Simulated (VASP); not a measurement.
# Fe (Pnma) in VASP: relaxation of cell and atoms with PBE

Aim: the relaxation of cell and atoms of Fe with PBE.

Everything below comes from runs of VASP 6.6.1. Logs are shortened: lines on timing, memory, paths and dates and some standing lists are left out, and cuts for length are marked.

**1. The cell of the first run**

It takes space group Pnma (No. 62, orthorhombic). The conventional cell has a = 3.533 Å, b = 5.858 Å, c = 2.635 Å, α = 90.00°, β = 90.00°, γ = 90.00°. Fe (site symmetry m) has 2 Fe at 1.87 Å within 2.5 Å.

**2. Relaxation of cell and atoms, PBE, collinear spin, ferromagnetic start**

The input, INCAR:

```
SYSTEM = Fe
PREC = Accurate ; ENCUT = 600
EDIFF = 1E-7 ; ISMEAR = 0
SIGMA = 0.1 ; LREAL = .False.
LASPH = .True. ; NELM = 200
ALGO = Normal ; ISIF = 3
LWAVE = .False. ; LCHARG = .False.
ISPIN = 2 ; MAGMOM = 0.79 0.79 0.79 0.79
LORBIT = 11 ; LMAXMIX = 4
GGA = PE ; IBRION = 2
NSW = 90 ; EDIFFG = -0.04
GGA_COMPAT = .False. ; NELMIN = 4
```

The input, KPOINTS:

```
Automatic mesh
0
Gamma
  6 4 6
  0 0 0
```

The input, POSCAR:

```
Fe
1.0
    3.5334998716      0.0000000000      0.0000000000
    0.0000000000      5.8579162958      0.0000000000
    0.0000000000      0.0000000000      2.6346858381
Fe
4
Direct
    0.0205000000      0.2500000000      0.6348000000
    0.9795000000      0.7500000000      0.3652000000
    0.4795000000      0.7500000000      0.1348000000
    0.5205000000      0.2500000000      0.8652000000
```

Potentials or basis: VASP PAW PBE potentials, release 64 (Fe).

Run with:

```bash
$ cat potpaw_PBE.64/Fe/POTCAR > POTCAR
$ mpirun -np 1 vasp_std > vasp.out
```

OUTCAR:

```text
SYSTEM = Fe
   PREC = Accurate
   ENCUT = 600
   EDIFF = 1E-7
   ISMEAR = 0
   LREAL = .False.
   LASPH = .True.
   NELM = 200
   ISIF = 3
   ISPIN = 2
   LORBIT = 11
   GGA = PE
   IBRION = 2
   NSW = 90
   EDIFFG = -0.04
   NELMIN = 4

 ion  position               nearest neighbor table
   1  0.020  0.250  0.635-   4 1.87   4 1.87   4 2.69   4 2.69   2 3.02   2 3.02
   2  0.980  0.750  0.365-   3 1.87   3 1.87   3 2.69   3 2.69   1 3.02   1 3.02
   3  0.480  0.750  0.135-   2 1.87   2 1.87   2 2.69   2 2.69   4 3.02   4 3.02
   4  0.520  0.250  0.865-   1 1.87   1 1.87   1 2.69   1 2.69   3 3.02   3 3.02

  LATTYP: Found a simple orthorhombic cell.
 ALAT       =     2.6346858381
 B/A-ratio  =     1.3411465688
 C/A-ratio  =     2.2233832251

  Lattice vectors:

 A1 = (   0.0000000000,   0.0000000000,   2.6346858381)
 A2 = (   3.5334998716,   0.0000000000,   0.0000000000)
 A3 = (   0.0000000000,   5.8579162958,   0.0000000000)

Analysis of symmetry for initial positions (statically):
=====================================================================
 Subroutine PRICEL returns:
 Original cell was already a primitive cell.

 Routine SETGRP: Setting up the symmetry group for a
 simple orthorhombic supercell.

 Subroutine GETGRP returns: Found  8 space group operations
 (whereof  2 operations were pure point group operations)
 out of a pool of  8 trial point group operations.

The static configuration has the point symmetry S_2 .
 The point group associated with its full space group is D_2h.

Analysis of symmetry for dynamics (positions and initial velocities):
=====================================================================
 Subroutine PRICEL returns:
 Original cell was already a primitive cell.

 Routine SETGRP: Setting up the symmetry group for a
 simple orthorhombic supercell.

 Subroutine GETGRP returns: Found  8 space group operations
 (whereof  2 operations were pure point group operations)
 out of a pool of  8 trial point group operations.

The dynamic configuration has the point symmetry S_2 .
 The point group associated with its full space group is D_2h.

Analysis of structural, dynamic, and magnetic symmetry:
=====================================================================
 Subroutine PRICEL returns:
 Original cell was already a primitive cell.

 Routine SETGRP: Setting up the symmetry group for a
 simple orthorhombic supercell.

 Subroutine GETGRP returns: Found  8 space group operations
 (whereof  2 operations were pure point group operations)
 out of a pool of  8 trial point group operations.

The overall configuration has the point symmetry S_2 .
 The point group associated with its full space group is D_2h.

 Subroutine INISYM returns: Found  8 space group operations
 (whereof  2 operations are pure point group operations),
 and found     1 'primitive' translations

----------------------------------------------------------------------------------------

                                     Primitive cell

  volume of cell :      54.5352

  direct lattice vectors                    reciprocal lattice vectors
     3.533499872  0.000000000  0.000000000     0.283005529  0.000000000  0.000000000
     0.000000000  5.857916296  0.000000000     0.000000000  0.170709165  0.000000000
     0.000000000  0.000000000  2.634685838     0.000000000  0.000000000  0.379551894

  length of vectors
     3.533499872  5.857916296  2.634685838     0.283005529  0.170709165  0.379551894

  position of ions in fractional coordinates (direct lattice)
     0.020500000  0.250000000  0.634800000
     0.979500000  0.750000000  0.365200000
     0.479500000  0.750000000  0.134800000
     0.520500000  0.250000000  0.865200000

  ion indices of the primitive-cell ions
   primitive index   ion index
                 1           1
                 2           2
                 3           3
                 4           4

----------------------------------------------------------------------------------------

 KPOINTS: Automatic mesh

Automatic generation of k-mesh.
 Grid dimensions read from file:
 generate k-points for:    6    4    6

 Generating k-lattice:

  Cartesian coordinates                     Fractional coordinates (reciprocal lattice)
     0.047167588  0.000000000  0.000000000     0.166666667  0.000000000  0.000000000
     0.000000000  0.042677291  0.000000000     0.000000000  0.250000000  0.000000000
     0.000000000  0.000000000  0.063258649     0.000000000  0.000000000  0.166666667

  Length of vectors
     0.047167588  0.042677291  0.063258649

  Shift w.r.t. Gamma in fractional coordinates (k-lattice)
     0.000000000  0.000000000  0.000000000

 Subroutine IBZKPT returns following result:
 ===========================================

 Found     48 irreducible k-points:

 Following reciprocal coordinates:
            Coordinates               Weight
  0.000000  0.000000  0.000000      1.000000
  0.166667  0.000000  0.000000      2.000000
  0.333333  0.000000  0.000000      2.000000
  0.500000  0.000000  0.000000      1.000000
  0.000000  0.250000  0.000000      2.000000
  0.166667  0.250000  0.000000      4.000000
[... 16 lines left out ...]
  0.333333  0.500000  0.166667      4.000000
  0.500000  0.500000  0.166667      2.000000
 [... further k-points ...]
   k-points           NKPTS =     48   k-points in BZ     NKDIM =     48   number of bands    NBANDS=     22
   number of dos      NEDOS =    301   number of ions     NIONS =      4
   total plane-waves  NPLWV =  32256
   dimension x,y,z NGX =    28 NGY =   48 NGZ =   24
   dimension x,y,z NGXF=    56 NGYF=   96 NGZF=   48
   ions per type =               4
   NGX,Y,Z   is equivalent  to a cutoff of  13.17, 13.62, 15.14 a.u.
   NGXF,Y,Z  is equivalent  to a cutoff of  26.35, 27.24, 30.29 a.u.
 SYSTEM =  Fe
   PREC   = accura    normal or accurate (medium, high low for compatibility)
   ISTART =      0    job   : 0-new  1-cont  2-samecut
   ICHARG =      2    charge: 1-file 2-atom 10-const
   ISPIN  =      2    spin polarized calculation?
   LNONCOLLINEAR =      F non collinear calculations
   LSORBIT =      F    spin-orbit coupling
   LASPH  =      T    aspherical Exc in radial PAW
   ENCUT  =  600.0 eV  44.10 Ry    6.64 a.u.   7.06 11.70  5.26*2*pi/ulx,y,z
   NELM   =    200;   NELMIN=  4; NELMDL= -5     # of ELM steps
   EDIFF  = 0.1E-06   stopping-criterion for ELM
   LREAL  =      F    real-space projection
   EDIFFG = -.4E-01   stopping-criterion for IOM
   NSW    =     90    number of steps for IOM
   IBRION =      2    ionic relax: 0-MD 1-quasi-New 2-CG
   NFREE  =      1    steps in history (QN), initial steepest desc. (CG)
   ISIF   =      3    stress and relaxation
   ISYM   =      2    0-nonsym 1-usesym 2-fastsym
   POTIM  = 0.5000    time-step for ionic-motion
   TEBEG  =    0.0;   TEEND  =   0.0 temperature during run
   PSTRESS=    0.0 pullay stress
   NELECT =      32.0000    total number of electrons
   NUPDOWN=      -1.0000    fix difference up-down
   EMIN   =  10.00;   EMAX   =-10.00  energy-range for DOS
   EFERMI =   0.00;   METHOD = LEGACY
   ISMEAR =     0;   SIGMA  =   0.10  broadening in eV -4-tet -1-fermi 0-gaus
   EFERMI_NEDOS =   21; number of points for ismear=-14 and -15
   IALGO  =     38    algorithm
   IMIX   =      4    mixing-type and parameters
     AMIX     =   0.40;   BMIX     =  1.00
     AMIX_MAG =   1.60;   BMIX_MAG =  1.00
  volume/ion in A,a.u.               =      13.63        92.01
  Fermi-wavevector in a.u.,A,eV,Ry     =   1.370563  2.589989 25.557783  1.878444
  Thomas-Fermi vector in A             =   2.496338
   LORBIT       =     11    0 simple, 1 ext, 2 COOP (PROOUT), +10 PAW based schemes
   GGA     = PE    functional components
   LHFCALC =     F    Hartree Fock is set to
   AEXX    =    0.0000 exact exchange contribution
   IVDW    =     0    specifies the selected vdW correction
   LEPSILON=     F    determine dielectric tensor
   LRPA    =     F    only Hartree local field effects (RPA)
 conjugate gradient relaxation of ions
 spin polarized calculation
 Gauss-broadening in eV      SIGMA  =   0.10
  energy-cutoff  :      600.00
  volume of cell :       54.54
 maximum number of plane-waves:      1846
   NGX = 15   NGY = 23   NGZ = 11

--------------------------------------- Ionic step        1  -------------------------------------------

 number of electron      31.9999996 magnetization       3.4707053

 Free energy of the ion-electron system (eV)
  ---------------------------------------------------
  ext. energy  EPLUGINS =         0.00000000
  ---------------------------------------------------
  free energy    TOTEN  =       -25.45625900 eV

  energy without entropy =      -25.41802321  energy(sigma->0) =      -25.43714111

------------------------ aborting loop because EDIFF is reached ----------------------------------------

  FORCE on cell =-STRESS in cart. coord.  units (eV):
  Direction    XX          YY          ZZ          XY          YZ          ZX
  --------------------------------------------------------------------------------------
  -------------------------------------------------------------------------------------
  Total       25.0463671    -10.8820800     -0.3597444      0.0000000      0.0000000      0.0000000
  in kB      735.8312801   -319.7020474    -10.5688453      0.0000000      0.0000000      0.0000000
  external PRESSURE =     135.1867958 kB  Pullay stress =       0.0000000 kB
[... 97 lines left out ...]
  FREE ENERGIE OF THE ION-ELECTRON SYSTEM (eV)
  ---------------------------------------------------
  free  energy   TOTEN  =       -30.3093850018 eV

  energy  without entropy=      -30.2942176936  energy(sigma->0) =      -30.30180135

 E-fermi :  10.4715     XC(G=0): -15.1161

 val. band max:       10.4616143597   @ k =   0.0000   0.2500   0.3333
 cond. band min:      10.4781495215   @ k =   0.3333   0.2500   0.5000
 fundamental gap:      0.0165351619
 Fermi energy:        10.4715470154

 spin component 1

 k-point     1 :       0.0000    0.0000    0.0000
  band No.  band energies     occupation
      1      -0.0506      1.00000
      2       3.2912      1.00000
      3       3.9182      1.00000
      4       4.6920      1.00000
      5       5.3324      1.00000
      6       5.6467      1.00000
[... 589 lines left out ...]
     21      13.2475      0.00000
     22      13.2475      0.00000

 [... further k-points ...]

 spin component 2

 k-point     1 :       0.0000    0.0000    0.0000
  band No.  band energies     occupation
      1      -0.0506      1.00000
      2       3.2913      1.00000
      3       3.9183      1.00000
      4       4.6921      1.00000
      5       5.3326      1.00000
      6       5.6469      1.00000
[... 589 lines left out ...]
     21      13.2477      0.00000
     22      13.2477      0.00000

 [... further k-points ...]

[... ionic steps 4 to 36 ...]

--------------------------------------- Ionic step       37  -------------------------------------------

 number of electron      31.9999977 magnetization      -0.0000000

 number of electron      31.9999977 magnetization       0.0000001
[... 77 lines left out ...]
 number of electron      31.9999972 magnetization      -0.0000001

 number of electron      31.9999972 magnetization       0.0000000

 Free energy of the ion-electron system (eV)
  ---------------------------------------------------
  ext. energy  EPLUGINS =         0.00000000
  ---------------------------------------------------
  free energy    TOTEN  =       -32.60698141 eV

  energy without entropy =      -32.58278810  energy(sigma->0) =      -32.59488476

 E-fermi :   6.9963     XC(G=0): -13.7964

 val. band max:        6.9945435194   @ k =   0.0000   0.5000   0.0000
 cond. band min:       7.0002225800   @ k =   0.0000   0.0000   0.5000
 fundamental gap:      0.0056790606
 Fermi energy:         6.9962847847

 spin component 1

 k-point     1 :       0.0000    0.0000    0.0000
  band No.  band energies     occupation
      1      -2.0043      1.00000
      2       1.9782      1.00000
      3       2.3712      1.00000
      4       2.4562      1.00000
      5       2.7509      1.00000
      6       4.8756      1.00000
[... 589 lines left out ...]
     21       8.2820      0.00000
     22       8.2820      0.00000

 [... further k-points ...]

 spin component 2

 k-point     1 :       0.0000    0.0000    0.0000
  band No.  band energies     occupation
      1      -2.0043      1.00000
      2       1.9782      1.00000
      3       2.3712      1.00000
      4       2.4562      1.00000
      5       2.7509      1.00000
      6       4.8756      1.00000
[... 589 lines left out ...]
     21       8.2820      0.00000
     22       8.2820      0.00000

 [... further k-points ...]

------------------------ aborting loop because EDIFF is reached ----------------------------------------

  FORCE on cell =-STRESS in cart. coord.  units (eV):
  Direction    XX          YY          ZZ          XY          YZ          ZX
  --------------------------------------------------------------------------------------
  -------------------------------------------------------------------------------------
  Total       -0.0613356     -0.0763881      0.0541812      0.0000000      0.0000000      0.0000000
  in kB       -2.4126635     -3.0047584      2.1312396      0.0000000      0.0000000      0.0000000
  external PRESSURE =      -1.0953941 kB  Pullay stress =       0.0000000 kB
[... 19 lines left out ...]
  FREE ENERGIE OF THE ION-ELECTRON SYSTEM (eV)
  ---------------------------------------------------
  free  energy   TOTEN  =       -32.6069814099 eV

  energy  without entropy=      -32.5827881027  energy(sigma->0) =      -32.59488476

 reached required accuracy - stopping structural energy minimisation

 total charge

# of ion       s       p       d       tot
------------------------------------------
    1        0.537   0.638   6.339   7.514
    2        0.537   0.638   6.339   7.514
    3        0.537   0.638   6.339   7.514
    4        0.537   0.638   6.339   7.514
--------------------------------------------------
tot          2.147   2.553  25.354  30.055

 magnetization (x)

# of ion       s       p       d       tot
------------------------------------------
    1       -0.000  -0.000  -0.000  -0.000
    2       -0.000  -0.000  -0.000  -0.000
    3       -0.000  -0.000  -0.000  -0.000
    4       -0.000  -0.000  -0.000  -0.000
--------------------------------------------------
tot         -0.000  -0.000  -0.000  -0.000
```

Wall time 59 min (1 thread of Intel Xeon Platinum 8259CL at 2.50GHz (Skylake/Cascade Lake), shared host); peak memory 0.29 GiB.

Results:

```
Free energy                                           : -32.6070 eV
Relaxed volume                                        : 10.18 Å³/atom
Relaxed cell                                          : a = 4.264 Å, b = 3.881 Å, c = 2.461 Å, α = 90.00°, β = 90.00°, γ = 90.00°
Space group after relaxing (to 0.1 Å)                 : P6_3/mmc (No. 194)
Pressure after relaxing                               : -0.1 GPa
Largest force after relaxing                          : 0.025 eV/Å
Band gap on the k mesh                                : zero (filled and empty bands overlap)
Net moment                                            : 0.00 μB per cell
Valence electrons inside the program's atomic spheres : Fe 7.51
```

Forces in eV/Å, atoms in the order of the input:
```
Fe  -0.004  0.000  0.025
Fe   0.004  0.000 -0.025
Fe   0.004  0.000  0.025
Fe  -0.004  0.000 -0.025
```

Final structure:
```
Fe
1.0
     4.26371    0.00000    0.00000
     0.00000    3.88119    0.00000
     0.00000    0.00000    2.46136
Fe
4
Direct
  0.16790 0.25000 0.49838
  0.83210 0.75000 0.50162
  0.33210 0.75000 0.99838
  0.66790 0.25000 0.00162
```

Caveat: the k points lie up to 0.43 Å⁻¹ apart in the final cell, too coarse for converged energies and pressures of a metal; the volume moved by over 15 % at a fixed basis, so the end points are rough; the moments typed at the start vanished in this run.
